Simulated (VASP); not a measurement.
# Fe (P6/mmm) in VASP: notebook, part 2 of 2

VASP 6.6.1. The steps go on from the part before.

### Step 3. Single point, PBEsol (8.82 Å³/atom)

This run uses another cell than the first one, of 8.82 Å³/atom.

Contents of INCAR:

```
SYSTEM = Fe
PREC = Accurate
ENCUT = 520
EDIFF = 1E-6
ISMEAR = -1
SIGMA = 0.1
LREAL = .False.
LASPH = .True.
NELM = 80
ALGO = Normal
ISIF = 2
LWAVE = .False.
LCHARG = .True.
GGA = PS
LELF = .True.
LVHAR = .True.
NBANDS = 19
```

Contents of KPOINTS:

```
Automatic mesh
0
Gamma
  11 11 15
  0 0 0
```

Contents of POSCAR:

```
Fe
1.0
    3.6505783541      0.0000000000      0.0000000000
   -1.8252891770      3.1614935931      0.0000000000
    0.0000000000      0.0000000000      2.2931724988
Fe
3
Direct
    1.0000000000      1.0000000000      0.0000000000
    0.3333333333      0.6666666667      0.5000000000
    0.6666666667      0.3333333333      0.5000000000
```

Potentials or basis: VASP PAW PBE potentials, release 64 (Fe).

On the command line:

```
$ cat potpaw_PBE.64/Fe/POTCAR > POTCAR
$ mpirun -np 1 vasp_std > vasp.out
```

OUTCAR:

```text
SYSTEM = Fe
   PREC = Accurate
   ENCUT = 520
   EDIFF = 1E-6
   ISMEAR = -1
   LREAL = .False.
   LASPH = .True.
   NELM = 80
   ISIF = 2
   GGA = PS

 ion  position               nearest neighbor table
   1  0.000  0.000  0.000-   2 2.40   3 2.40   2 2.40   3 2.40   2 2.40   2 2.40   3 2.40   3 2.40
                             3 2.40   3 2.40   2 2.40   2 2.40
   2  0.333  0.667  0.500-   3 2.11   3 2.11   3 2.11   1 2.40   1 2.40   1 2.40   1 2.40   1 2.40
                             1 2.40   3 3.11   3 3.11   3 3.11   3 3.11   3 3.11   3 3.11
   3  0.667  0.333  0.500-   2 2.11   2 2.11   2 2.11   1 2.40   1 2.40   1 2.40   1 2.40   1 2.40
                             1 2.40   2 3.11   2 3.11   2 3.11   2 3.11   2 3.11   2 3.11

  LATTYP: Found a hexagonal cell.
 ALAT       =     3.6505783541
 C/A-ratio  =     0.6281669030

  Lattice vectors:

 A1 = (   3.6505783541,   0.0000000000,   0.0000000000)
 A2 = (  -1.8252891770,   3.1614935931,   0.0000000000)
 A3 = (   0.0000000000,   0.0000000000,   2.2931724988)

Analysis of symmetry for initial positions (statically):
=====================================================================
 Subroutine PRICEL returns:
 Original cell was already a primitive cell.

 Routine SETGRP: Setting up the symmetry group for a
 hexagonal supercell.

 Subroutine GETGRP returns: Found 24 space group operations
 (whereof 24 operations were pure point group operations)
 out of a pool of 24 trial point group operations.

The static configuration has the point symmetry D_6h.

Analysis of symmetry for dynamics (positions and initial velocities):
=====================================================================
 Subroutine PRICEL returns:
 Original cell was already a primitive cell.

 Routine SETGRP: Setting up the symmetry group for a
 hexagonal supercell.

 Subroutine GETGRP returns: Found 24 space group operations
 (whereof 24 operations were pure point group operations)
[... 120 lines left out ...]
   EFERMI_NEDOS =   21; number of points for ismear=-14 and -15
   IALGO  =     38    algorithm
   IMIX   =      4    mixing-type and parameters
     AMIX     =   0.40;   BMIX     =  1.00
     AMIX_MAG =   1.60;   BMIX_MAG =  1.00
  volume/ion in A,a.u.               =       8.82        59.53
  Fermi-wavevector in a.u.,A,eV,Ry     =   1.584583  2.994428 34.162916  2.510903
  Thomas-Fermi vector in A             =   2.684179
   LORBIT       =      0    0 simple, 1 ext, 2 COOP (PROOUT), +10 PAW based schemes
   GGA     = PS    functional components
   LHFCALC =     F    Hartree Fock is set to
   AEXX    =    0.0000 exact exchange contribution
   IVDW    =     0    specifies the selected vdW correction
   LEPSILON=     F    determine dielectric tensor
   LRPA    =     F    only Hartree local field effects (RPA)
 non-spin polarized calculation
  energy-cutoff  :      520.00
  volume of cell :       26.47
 maximum number of plane-waves:       734
 NGX is ok and might be reduce to    28
   NGX = 13   NGY = 13   NGZ =  9

 number of electron      23.9999991 magnetization

 Free energy of the ion-electron system (eV)
  ---------------------------------------------------
  ext. energy  EPLUGINS =         0.00000000
  ---------------------------------------------------
  free energy    TOTEN  =       -25.83933885 eV

  energy without entropy =      -25.69664318  energy(sigma->0) =      -25.76799102

 E-fermi :   8.6862     XC(G=0): -14.8019

 val. band max:        8.6857108698   @ k =   0.2727   0.1818   0.4667
 cond. band min:       8.6895733391   @ k =   0.1818   0.0909   0.0667
 fundamental gap:      0.0038624693
 Fermi energy:         8.6862029449

 k-point     1 :       0.0000    0.0000    0.0000
  band No.  band energies     occupation
      1      -1.2744      2.00000
      2       3.1280      2.00000
      3       5.1786      2.00000
      4       5.1786      2.00000
      5       5.1937      2.00000
      6       5.1937      2.00000
[... 505 lines left out ...]
      6       5.8886      2.00000
[... 11 lines left out ...]
     18      13.5736      0.00000
     19      19.9366      0.00000

 [... further k-points ...]

------------------------ aborting loop because EDIFF is reached ----------------------------------------

  FORCE on cell =-STRESS in cart. coord.  units (eV):
  Direction    XX          YY          ZZ          XY          YZ          ZX
  --------------------------------------------------------------------------------------
  -------------------------------------------------------------------------------------
  Total        8.7811655      8.7811655      7.9758938      0.0000000      0.0000000      0.0000000
  in kB      531.5841680    531.5841680    482.8355511      0.0000000      0.0000000      0.0000000
  external PRESSURE =     515.3346290 kB  Pullay stress =       0.0000000 kB

 VOLUME and BASIS-vectors are now :
 -----------------------------------------------------------------------------
  energy-cutoff  :      520.00
  volume of cell :       26.47
      direct lattice vectors                 reciprocal lattice vectors
     3.650578354  0.000000000  0.000000000     0.273929198  0.158153096  0.000000000
    -1.825289177  3.161493593  0.000000000     0.000000000  0.316306192  0.000000000
     0.000000000  0.000000000  2.293172499     0.000000000  0.000000000  0.436077094

 POSITION                                       TOTAL-FORCE (eV/Angst)
 -----------------------------------------------------------------------------------
      0.00000      0.00000      0.00000        -0.000000      0.000000      0.000000
     -0.00000      2.10766      1.14659         0.000000      0.000000      0.000000
      1.82529      1.05383      1.14659        -0.000000      0.000000      0.000000
 -----------------------------------------------------------------------------------
    total drift:                               -0.000000      0.000000     -0.000000

  FREE ENERGIE OF THE ION-ELECTRON SYSTEM (eV)
  ---------------------------------------------------
  free  energy   TOTEN  =       -25.8393388542 eV

  energy  without entropy=      -25.6966431810  energy(sigma->0) =      -25.76799102
```

stdout:

```text
POSCAR found type information on POSCAR Fe
 POSCAR found :  1 types and       3 ions
 scaLAPACK will be used
 -----------------------------------------------------------------------------
|                                                                             |
|                                                                             |
|     You enforced a specific xc type in the INCAR file but a different       |
|     I HOPE YOU KNOW WHAT YOU ARE DOING!                                     |
|                                                                             |
 -----------------------------------------------------------------------------

 LDA part: xc-table for (Slater+PW92), standard interpolation
 POSCAR, INCAR and KPOINTS ok, starting setup
 FFT: planning ... GRIDC
 FFT: planning ... GRID_SOFT
 FFT: planning ... GRID
 WAVECAR not read
 entering main loop
```

Run time: 62 s. Hardware: 1 thread of Intel Xeon 8259CL, shared host; peak memory 0.18 GiB.

Results:

```yaml
Free_energy: -25.8393 eV
Pressure: 51.5 GPa
Band_gap_on_the_k_mesh: zero (bands 12 and 13 overlap by 1.82 eV)
```

Levels at points of the mesh, in eV from the Fermi level:
```tsv
k point	band 10	band 11	band 12	band 13	band 14	band 15
(0.00, 0.00, 0.00)	-1.70	-1.12	-1.12	-1.02	-1.02	1.22
```

Caveat: the cell stands under pressure; the PAW data sets were made with another functional, which shifts forces and pressure a little; the run has no spin polarisation. Spin polarisation is off, so any magnetic state and its effect on volume and gap are missing.

### Step 4. Single point, PBEsol (9.22 Å³/atom)

This run uses another cell than the first one, of 9.22 Å³/atom.

Contents of INCAR:

```
SYSTEM = Fe
PREC = Accurate ; ENCUT = 520
EDIFF = 1E-7 ; ISMEAR = -1
SIGMA = 0.1 ; LREAL = .FALSE.
LASPH = .TRUE. ; NELM = 80
ALGO = Normal ; ISIF = 2
LWAVE = .FALSE. ; LCHARG = .FALSE.
GGA = PS ; NBANDS = 19
```

Contents of KPOINTS:

```
Automatic mesh
0
G
  11 11 15
  0 0 0
```

Contents of POSCAR:

```
Fe
1.0
    3.7050726322      0.0000000000      0.0000000000
   -1.8525363161      3.2086870224      0.0000000000
    0.0000000000      0.0000000000      2.3274040008
Fe
3
Direct
    1.0000000000      1.0000000000      0.0000000000
    0.3333333333      0.6666666667      0.5000000000
    0.6666666667      0.3333333333      0.5000000000
```

Potentials or basis: VASP PAW PBE potentials, release 64 (Fe).

On the command line:

```
$ cat potpaw_PBE.64/Fe/POTCAR > POTCAR
$ mpirun -np 1 vasp_std > vasp.out
```

OUTCAR:

```text
SYSTEM = Fe
   PREC = Accurate
   ENCUT = 520
   EDIFF = 1E-7
   ISMEAR = -1
   LREAL = .FALSE.
   LASPH = .TRUE.
   NELM = 80
   ISIF = 2
   GGA = PS

 ion  position               nearest neighbor table
   1  0.000  0.000  0.000-   2 2.44   3 2.44   2 2.44   3 2.44   3 2.44   3 2.44   2 2.44   2 2.44
                             3 2.44   3 2.44   2 2.44   2 2.44
   2  0.333  0.667  0.500-   3 2.14   3 2.14   3 2.14   1 2.44   1 2.44   1 2.44   1 2.44   1 2.44
                             1 2.44
   3  0.667  0.333  0.500-   2 2.14   2 2.14   2 2.14   1 2.44   1 2.44   1 2.44   1 2.44   1 2.44
                             1 2.44

  LATTYP: Found a hexagonal cell.
 ALAT       =     3.7050726322
 C/A-ratio  =     0.6281669030

  Lattice vectors:

 A1 = (   3.7050726322,   0.0000000000,   0.0000000000)
 A2 = (  -1.8525363161,   3.2086870224,   0.0000000000)
 A3 = (   0.0000000000,   0.0000000000,   2.3274040008)

Analysis of symmetry for initial positions (statically):
=====================================================================
 Subroutine PRICEL returns:
 Original cell was already a primitive cell.

 Routine SETGRP: Setting up the symmetry group for a
 hexagonal supercell.

[... 169 lines left out ...]

 val. band max:        8.0990576245   @ k =   0.1818   0.1818   0.3333
 cond. band min:       8.1013156687   @ k =   0.2727   0.0909   0.0000
 fundamental gap:      0.0022580442
 Fermi energy:         8.1008799037

 k-point     1 :       0.0000    0.0000    0.0000
  band No.  band energies     occupation
      1      -1.5859      2.00000
      2       2.8830      2.00000
      3       4.7793      2.00000
      4       4.7793      2.00000
      5       4.7999      2.00000
      6       4.7999      2.00000
[... 505 lines left out ...]
      6       5.4549      2.00000
[... 11 lines left out ...]
     18      12.7535      0.00000
     19      18.8635      0.00000

 [... further k-points ...]

------------------------ aborting loop because EDIFF is reached ----------------------------------------

  FORCE on cell =-STRESS in cart. coord.  units (eV):
  Direction    XX          YY          ZZ          XY          YZ          ZX
  --------------------------------------------------------------------------------------
  -------------------------------------------------------------------------------------
  Total        5.3716358      5.3716358      4.8446156      0.0000000      0.0000000      0.0000000
  in kB      311.0436111    311.0436111    280.5266008      0.0000000      0.0000000      0.0000000
  external PRESSURE =     300.8712743 kB  Pullay stress =       0.0000000 kB

 VOLUME and BASIS-vectors are now :
 -----------------------------------------------------------------------------
  energy-cutoff  :      520.00
  volume of cell :       27.67
      direct lattice vectors                 reciprocal lattice vectors
     3.705072632  0.000000000  0.000000000     0.269900242  0.155826977  0.000000000
    -1.852536316  3.208687022  0.000000000     0.000000000  0.311653955  0.000000000
     0.000000000  0.000000000  2.327404001     0.000000000  0.000000000  0.429663264

 POSITION                                       TOTAL-FORCE (eV/Angst)
 -----------------------------------------------------------------------------------
      0.00000      0.00000      0.00000        -0.000000     -0.000000      0.000000
     -0.00000      2.13912      1.16370        -0.000000      0.000000      0.000000
      1.85254      1.06956      1.16370         0.000000     -0.000000     -0.000000
 -----------------------------------------------------------------------------------
    total drift:                               -0.000000      0.000000     -0.000000

  FREE ENERGIE OF THE ION-ELECTRON SYSTEM (eV)
  ---------------------------------------------------
  free  energy   TOTEN  =       -26.1425267968 eV

  energy  without entropy=      -25.9907295621  energy(sigma->0) =      -26.06662818
```

It took 2 min on 1 thread of Intel Xeon 8259CL, shared host; peak memory 0.18 GiB.

Results:

```yaml
Free_energy: -26.1425 eV
Pressure: 30.1 GPa
Band_gap_on_the_k_mesh: zero (bands 12 and 13 overlap by 1.70 eV)
```

Stress tensor (GPa, compression positive):
```
31.10  0.00  0.00
 0.00 31.10  0.00
 0.00  0.00 28.05
```

Levels at points of the mesh, in eV from the Fermi level:
| k point | band 10 | band 11 | band 12 | band 13 | band 14 | band 15 |
| --- | --- | --- | --- | --- | --- | --- |
| (0.00, 0.00, 0.00) | -1.59 | -1.04 | -1.04 | -0.95 | -0.95 | 1.14 |

Caveat: the cell stands under pressure; the PAW data sets were made with another functional, which shifts forces and pressure a little; the run has no spin polarisation.

### Step 5. The runs side by side

```csv
cell,k mesh,gap on the mesh (eV),pressure (GPa)
"a = 3.809, b = 3.809, c = 2.393 Å, angles 90.0, 90.0, 120.0°, 3 atoms",9 × 9 × 13,none,-0.3
"a = 3.651, b = 3.651, c = 2.293 Å, angles 90.0, 90.0, 120.0°, 3 atoms",11 × 11 × 15,none,51.5
"a = 3.705, b = 3.705, c = 2.327 Å, angles 90.0, 90.0, 120.0°, 3 atoms",11 × 11 × 15,none,30.1
```

Alike in all rows: task single point; level PBEsol; potentials or basis VASP PAW PBE potentials, release 64 (Fe); no spin polarisation; cutoff (eV) 520; smearing fermi-dirac 0.1 eV.

Caveats: the PAW data sets were made with another functional, which shifts forces and pressure a little; the run has no spin polarisation; the cell stands under pressure (at least some runs).

Absolute energies hang on the potentials; compare differences alone.
